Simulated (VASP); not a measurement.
# DyBe (P6_3/mmc) in VASP: single point with PBE

Aim: the single point of DyBe with PBE.

Program: VASP 6.6.1. These are calculated values, not measurements. Logs are shortened: lines on timing, memory, paths and dates and some standing lists are left out, and cuts for length are marked.

**1. The cell of the first run**

Symmetry: P6_3/mmc, No. 194, hexagonal system. The conventional cell has a = 4.768 Å, b = 4.768 Å, c = 4.029 Å, α = 90.00°, β = 90.00°, γ = 120.00°. Within 4.1 Å of Dy (site symmetry -6m2) lie 12 Be at 2.93 to 4.09 Å and 8 Dy at 3.41 to 4.03 Å. Within 2.7 Å of Be (site symmetry -3m) lie 2 Be at 2.01 Å.

**2. Single point, PBE**

File POSCAR:

```
DyBe
1.0
    4.7684559879      0.0000000000      0.0000000000
   -2.3842279939      4.1296040223      0.0000000000
    0.0000000000      0.0000000000      4.0286544991
Dy Be
2 2
Direct
    0.3333333333      0.6666666667      0.2500000000
    0.6666666667      0.3333333333      0.7500000000
    0.0000000000      0.0000000000      0.0000000000
    0.0000000000      0.0000000000      0.5000000000
```

File INCAR.step1:

```
ALGO     = Normal         # electronic algorithm
EDIFF    = 1E-6           # SCF threshold, eV
ENCUT    = 520            # plane-wave cutoff, eV
GGA      = PE             # functional
GGA_COMPAT= False        
ISIF     = 2              # what is computed and relaxed
ISMEAR   = 0              # smearing method
LASPH    = True           # aspherical terms in the spheres
LCHARG   = True           # write CHGCAR
LMAXMIX  = 6              # l up to which the mixer works
LORBIT   = 11             # projections on sites
LREAL    = False          # projectors in reciprocal space
LWAVE    = False          # write WAVECAR
NBANDS   = 19             # bands
NEDOS    = 2001           # points of the DOS
NELM     = 200            # most SCF steps
PREC     = Accurate       # precision mode
SIGMA    = 0.1            # smearing width, eV
```

File KPOINTS.step1:

```
k-points
0
Gamma
  12 12 10
```

File INCAR.step2:

```
ALGO     = Normal         # electronic algorithm
EDIFF    = 1E-6           # SCF threshold, eV
ENCUT    = 520            # plane-wave cutoff, eV
GGA      = PE             # functional
GGA_COMPAT= False        
ICHARG   = 11             # starting density
ISIF     = 2              # what is computed and relaxed
ISMEAR   = -5             # smearing method
LASPH    = True           # aspherical terms in the spheres
LCHARG   = False          # write CHGCAR
LMAXMIX  = 6              # l up to which the mixer works
LORBIT   = 11             # projections on sites
LREAL    = False          # projectors in reciprocal space
LWAVE    = False          # write WAVECAR
NBANDS   = 19             # bands
NEDOS    = 2001           # points of the DOS
NELM     = 200            # most SCF steps
PREC     = Accurate       # precision mode
SIGMA    = 0.1            # smearing width, eV
```

File KPOINTS.step2:

```
k-points
0
Gamma
  18 18 15
```

Potentials or basis: VASP PAW PBE potentials, release 64 (Dy_3, Be), 4f in core.

Command:

```
$ cat potpaw_PBE.64/Dy_3/POTCAR potpaw_PBE.64/Be/POTCAR > POTCAR
$ cp INCAR.step1 INCAR
$ cp KPOINTS.step1 KPOINTS
$ mpirun -np 1 vasp_std > vasp.out
$ cp INCAR.step2 INCAR
$ cp KPOINTS.step2 KPOINTS
$ mpirun -np 1 vasp_std > vasp.out
```

OUTCAR:

```text
EDIFF = 1E-6
   ENCUT = 520
   GGA = PE
   ICHARG = 11
   ISIF = 2
   ISMEAR = -5
   LASPH = True
   LORBIT = 11
   LREAL = False
   NELM = 200
   PREC = Accurate

 ion  position               nearest neighbor table
   1  0.333  0.667  0.250-   3 2.93   4 2.93   3 2.93   4 2.93   3 2.93   4 2.93   2 3.41   2 3.41
                             2 3.41   2 3.41   2 3.41   2 3.41
   2  0.667  0.333  0.750-   3 2.93   4 2.93   3 2.93   4 2.93   3 2.93   4 2.93   1 3.41   1 3.41
                             1 3.41   1 3.41   1 3.41   1 3.41
   3  0.000  0.000  0.000-   4 2.01   4 2.01   1 2.93   2 2.93   1 2.93   2 2.93   2 2.93   1 2.93

   4  0.000  0.000  0.500-   3 2.01   3 2.01   1 2.93   2 2.93   1 2.93   2 2.93   2 2.93   1 2.93

  LATTYP: Found a hexagonal cell.
 ALAT       =     4.7684559879
 C/A-ratio  =     0.8448551291

  Lattice vectors:

 A1 = (   4.7684559879,   0.0000000000,   0.0000000000)
 A2 = (  -2.3842279939,   4.1296040223,   0.0000000000)
 A3 = (   0.0000000000,   0.0000000000,   4.0286544991)

Analysis of symmetry for initial positions (statically):
=====================================================================
 Subroutine PRICEL returns:
 Original cell was already a primitive cell.

 Routine SETGRP: Setting up the symmetry group for a
 hexagonal supercell.

 Subroutine GETGRP returns: Found 24 space group operations
 (whereof 12 operations were pure point group operations)
 out of a pool of 24 trial point group operations.

The static configuration has the point symmetry D_3d.
 The point group associated with its full space group is D_6h.

Analysis of symmetry for dynamics (positions and initial velocities):
=====================================================================
 Subroutine PRICEL returns:
 Original cell was already a primitive cell.

 Routine SETGRP: Setting up the symmetry group for a
 hexagonal supercell.

 Subroutine GETGRP returns: Found 24 space group operations
 (whereof 12 operations were pure point group operations)
 out of a pool of 24 trial point group operations.

The dynamic configuration has the point symmetry D_3d.
 The point group associated with its full space group is D_6h.

 Subroutine INISYM returns: Found 24 space group operations
 (whereof 12 operations are pure point group operations),
 and found     1 'primitive' translations

----------------------------------------------------------------------------------------

                                     Primitive cell

  volume of cell :      79.3316

  direct lattice vectors                    reciprocal lattice vectors
     4.768455988  0.000000000  0.000000000     0.209711488  0.121076984  0.000000000
    -2.384227994  4.129604022  0.000000000     0.000000000  0.242153968  0.000000000
     0.000000000  0.000000000  4.028654499     0.000000000  0.000000000  0.248221832

  length of vectors
     4.768455988  4.768455988  4.028654499     0.242153968  0.242153968  0.248221832

  position of ions in fractional coordinates (direct lattice)
     0.333333333  0.666666667  0.250000000
     0.666666667  0.333333333  0.750000000
     0.000000000  0.000000000  0.000000000
     0.000000000  0.000000000  0.500000000

  ion indices of the primitive-cell ions
   primitive index   ion index
                 1           1
                 2           2
                 3           3
                 4           4

----------------------------------------------------------------------------------------

 KPOINTS: k-points

Automatic generation of k-mesh.
 Grid dimensions read from file:
 generate k-points for:   18   18   15

 Generating k-lattice:

  Cartesian coordinates                     Fractional coordinates (reciprocal lattice)
     0.011650638  0.006726499  0.000000000     0.055555556 -0.000000000  0.000000000
     0.000000000  0.013452998  0.000000000     0.000000000  0.055555556  0.000000000
     0.000000000  0.000000000  0.016548122     0.000000000  0.000000000  0.066666667

  Length of vectors
     0.013452998  0.013452998  0.016548122

  Shift w.r.t. Gamma in fractional coordinates (k-lattice)
     0.000000000  0.000000000  0.000000000

 TETIRR: Found   4782 inequivalent tetrahedra from    29160

 Subroutine IBZKPT returns following result:
 ===========================================

 Found    296 irreducible k-points:

 Following reciprocal coordinates:
            Coordinates               Weight
  0.000000  0.000000  0.000000      1.000000
  0.055556 -0.000000  0.000000      6.000000
  0.111111 -0.000000  0.000000      6.000000
  0.166667  0.000000  0.000000      6.000000
  0.222222 -0.000000  0.000000      6.000000
  0.277778  0.000000  0.000000      6.000000
[... 16 lines left out ...]
  0.333333  0.111111  0.000000     12.000000
  0.388889  0.111111  0.000000     12.000000
 [... further k-points ...]
   k-points           NKPTS =    296   k-points in BZ     NKDIM =    296   number of bands    NBANDS=     19
   number of dos      NEDOS =   2001   number of ions     NIONS =      4
   total plane-waves  NPLWV =  38880
   dimension x,y,z NGX =    36 NGY =   36 NGZ =   30
   dimension x,y,z NGXF=    72 NGYF=   72 NGZF=   60
   ions per type =               2   2
   NGX,Y,Z   is equivalent  to a cutoff of  12.55, 12.55, 12.38 a.u.
   NGXF,Y,Z  is equivalent  to a cutoff of  25.10, 25.10, 24.76 a.u.
 SYSTEM =  unknown system
   PREC   = accura    normal or accurate (medium, high low for compatibility)
   ISTART =      0    job   : 0-new  1-cont  2-samecut
   ICHARG =     11    charge: 1-file 2-atom 10-const
   ISPIN  =      1    spin polarized calculation?
   LNONCOLLINEAR =      F non collinear calculations
   LSORBIT =      F    spin-orbit coupling
   LASPH  =      T    aspherical Exc in radial PAW
   ENCUT  =  520.0 eV  38.22 Ry    6.18 a.u.   8.87  8.87  7.49*2*pi/ulx,y,z
   NELM   =    200;   NELMIN=  2; NELMDL=  0     # of ELM steps
   EDIFF  = 0.1E-05   stopping-criterion for ELM
   LREAL  =      F    real-space projection
   EDIFFG = 0.1E-04   stopping-criterion for IOM
   NSW    =      0    number of steps for IOM
   IBRION =     -1    ionic relax: 0-MD 1-quasi-New 2-CG
   NFREE  =      0    steps in history (QN), initial steepest desc. (CG)
   ISIF   =      2    stress and relaxation
   ISYM   =      2    0-nonsym 1-usesym 2-fastsym
   POTIM  = 0.5000    time-step for ionic-motion
   TEBEG  =    0.0;   TEEND  =   0.0 temperature during run
   PSTRESS=    0.0 pullay stress
   NELECT =      22.0000    total number of electrons
   NUPDOWN=      -1.0000    fix difference up-down
   EMIN   =  10.00;   EMAX   =-10.00  energy-range for DOS
   EFERMI =   0.00;   METHOD = LEGACY
   ISMEAR =    -5;   SIGMA  =   0.10  broadening in eV -4-tet -1-fermi 0-gaus
   EFERMI_NEDOS =   21; number of points for ismear=-14 and -15
   IALGO  =     38    algorithm
   IMIX   =      4    mixing-type and parameters
     AMIX     =   0.40;   BMIX     =  1.00
     AMIX_MAG =   1.60;   BMIX_MAG =  1.00
  volume/ion in A,a.u.               =      19.83       133.84
  Fermi-wavevector in a.u.,A,eV,Ry     =   1.067580  2.017433 15.506920  1.139726
  Thomas-Fermi vector in A             =   2.203201
   LORBIT       =     11    0 simple, 1 ext, 2 COOP (PROOUT), +10 PAW based schemes
   GGA     = PE    functional components
   LHFCALC =     F    Hartree Fock is set to
   AEXX    =    0.0000 exact exchange contribution
   IVDW    =     0    specifies the selected vdW correction
   LEPSILON=     F    determine dielectric tensor
   LRPA    =     F    only Hartree local field effects (RPA)
 non-spin polarized calculation
 Fermi weights with tetrahedron method with Bloechl corrections
  energy-cutoff  :      520.00
  volume of cell :       79.33
 maximum number of plane-waves:      2181
 NGX is ok and might be reduce to    36

 number of electron      22.0000000 magnetization

 Free energy of the ion-electron system (eV)
  ---------------------------------------------------
  ext. energy  EPLUGINS =         0.00000000
  ---------------------------------------------------
  free energy    TOTEN  =       -16.35456144 eV

  energy without entropy =      -16.35456144  energy(sigma->0) =      -16.35456144

 E-fermi :   3.4789     XC(G=0): -10.0363

 val. band max:        3.5146335010   @ k =   0.2222   0.0556   0.0000
 cond. band min:       3.4835493712   @ k =   0.3333   0.2222   0.3333
 fundamental gap:     -0.0310841298
 Fermi energy:         3.4788572214

 k-point     1 :       0.0000    0.0000    0.0000
  band No.  band energies     occupation
      1     -19.7959      2.00000
      2     -19.7499      2.00000
      3     -19.7499      2.00000
      4     -19.3790      2.00000
      5     -19.3787      2.00000
      6     -19.3787      2.00000
[... 11 lines left out ...]
     18       7.0578      0.00000
     19       7.5218      0.00000

 k-point     2 :       0.0556   -0.0000    0.0000
  band No.  band energies     occupation
      1     -19.7932      2.00000
      2     -19.7523      2.00000
      3     -19.7492      2.00000
      4     -19.3819      2.00000
      5     -19.3812      2.00000
      6     -19.3766      2.00000
[... 11 lines left out ...]
     18       7.1482      0.00000
     19       7.7768      0.00000

 k-point     3 :       0.1111   -0.0000    0.0000
  band No.  band energies     occupation
      1     -19.7850      2.00000
      2     -19.7591      2.00000
      3     -19.7474      2.00000
      4     -19.3904      2.00000
      5     -19.3885      2.00000
      6     -19.3707      2.00000
[... 11 lines left out ...]
     18       7.3861      0.00000
     19       8.2505      0.00000

 k-point     4 :       0.1667    0.0000    0.0000
  band No.  band energies     occupation
      1     -19.7717      2.00000
      2     -19.7692      2.00000
      3     -19.7443      2.00000
      4     -19.4040      2.00000
      5     -19.3998      2.00000
      6     -19.3620      2.00000
[... 407 lines left out ...]
     18       8.1156      0.00000
     19       9.0283      0.00000

 k-point    23 :       0.3333    0.1111    0.0000
  band No.  band energies     occupation
      1     -19.8265      2.00000
      2     -19.7044      2.00000
      3     -19.6784      2.00000
      4     -19.4996      2.00000
      5     -19.4728      2.00000
      6     -19.3199      2.00000
[... 11 lines left out ...]
     18       7.7274      0.00000
     19       9.3292      0.00000

 k-point    24 :       0.3889    0.1111    0.0000
  band No.  band energies     occupation
      1     -19.8328      2.00000
      2     -19.6978      2.00000
      3     -19.6587      2.00000
      4     -19.5195      2.00000
      5     -19.4834      2.00000
      6     -19.3154      2.00000
[... 11 lines left out ...]
     18       7.4468      0.00000
     19       9.5309      0.00000

 [... further k-points ...]
[... 5 lines left out ...]
  --------------------------------------------------------------------------------------
  -------------------------------------------------------------------------------------
  Total        0.0979635      0.0979635      0.1137247      0.0000000      0.0000000      0.0000000
  in kB        1.9784669      1.9784669      2.2967791      0.0000000      0.0000000      0.0000000
  external PRESSURE =       2.0845710 kB  Pullay stress =       0.0000000 kB

 VOLUME and BASIS-vectors are now :
 -----------------------------------------------------------------------------
  energy-cutoff  :      520.00
  volume of cell :       79.33
      direct lattice vectors                 reciprocal lattice vectors
     4.768455988  0.000000000  0.000000000     0.209711488  0.121076984  0.000000000
    -2.384227994  4.129604022  0.000000000     0.000000000  0.242153968  0.000000000
     0.000000000  0.000000000  4.028654499     0.000000000  0.000000000  0.248221832

 POSITION                                       TOTAL-FORCE (eV/Angst)
 -----------------------------------------------------------------------------------
     -0.00000      2.75307      1.00716         0.000000      0.000000      0.000000
      2.38423      1.37653      3.02149        -0.000000      0.000000      0.000000
      0.00000      0.00000      0.00000        -0.000000      0.000000      0.000000
      0.00000      0.00000      2.01433        -0.000000      0.000000      0.000000
 -----------------------------------------------------------------------------------
    total drift:                               -0.000000     -0.000000     -0.000000

  FREE ENERGIE OF THE ION-ELECTRON SYSTEM (eV)
  ---------------------------------------------------
  free  energy   TOTEN  =       -16.3545614373 eV

  energy  without entropy=      -16.3545614373  energy(sigma->0) =      -16.35456144

 total charge

# of ion       s       p       d       tot
------------------------------------------
    1        0.385   6.491   1.146   8.022
    2        0.385   6.491   1.146   8.022
    3        0.455   0.616   0.000   1.072
    4        0.455   0.616   0.000   1.072
--------------------------------------------------
tot          1.681  14.215   2.291  18.187
```

Run time: 2.8 min. Hardware: 1 thread of Intel Xeon 6975P-C (Granite Rapids), shared host; peak memory 0.5 GiB.

Results:

| Property | Result |
| --- | --- |
| Valence electrons inside the program's atomic spheres | Dy 8.02; Be 1.07 |

Caveat: spin-orbit coupling is left out, which moves the levels of the heavy elements; the 4f electrons are frozen in the core, so they carry no moment and show no levels.
